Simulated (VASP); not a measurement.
Write the native input for VASP 6.6.1 that does the following.

| Property | Result |
| --- | --- |
| Task | single point |
| Functional | PBE |
| Dispersion | D3(BJ) |
| Potentials or basis | VASP PAW PBE potentials, release 64 (Sn_d, O) |
| Cutoff | 520 eV |
| k mesh | 39 × 39 × 1 |
| Occupations | gaussian, width 0.05 eV |
| Spin | no spin polarisation |
| Dipole correction | yes |
| Further INCAR settings | ALGO = Normal; EDIFF = 1e-06; NBANDS = 20; NELMDL = -8 |

The structure of SnO2 lies in POSCAR:

```
SnO2
1.0
    3.2144865395      0.0000000000      0.0000000000
   -1.6072432698      2.7838270033      0.0000000000
    0.0000000000      0.0000000000     22.0323656337
Sn O
1 2
Direct
    0.0000000000      0.0000000000      0.4999999112
    0.3333333333      0.6666666667      0.5461222746
    0.6666666667      0.3333333333      0.4538777254
```

One way to write it, as run:

INCAR

```
PREC = Accurate
ENCUT = 520
EDIFF = 1E-6
ISMEAR = 0
SIGMA = 0.05
LREAL = False
LASPH = True
NELM = 120
ALGO = Normal
ISIF = 2
LWAVE = False
LCHARG = False
LDIPOL = True
IDIPOL = 3
DIPOL = 0.5 0.5 0.500
GGA = PE
IVDW = 12
NBANDS = 20
GGA_COMPAT = False
NELMDL = -8
```

KPOINTS

```
Automatic mesh
0
Gamma
  39 39 1
```

Potentials or basis: VASP PAW PBE potentials, release 64 (Sn_d, O).

Run with:

```sh
$ cat potpaw_PBE.64/Sn_d/POTCAR potpaw_PBE.64/O/POTCAR > POTCAR
$ mpirun -np 1 vasp_std > vasp.out
```

It gave:

The largest force is 0.052 eV/Å. The band gap on the k mesh is 2.66 eV, indirect (least direct gap 3.21 eV) and the dispersion energy per atom is -0.117 eV.

Caveat: spin-orbit coupling is left out, which moves the levels of the heavy elements.

It took 11 min on 1 thread of Intel Xeon 6975P-C, with other jobs on the host, peak memory 0.69 GiB.
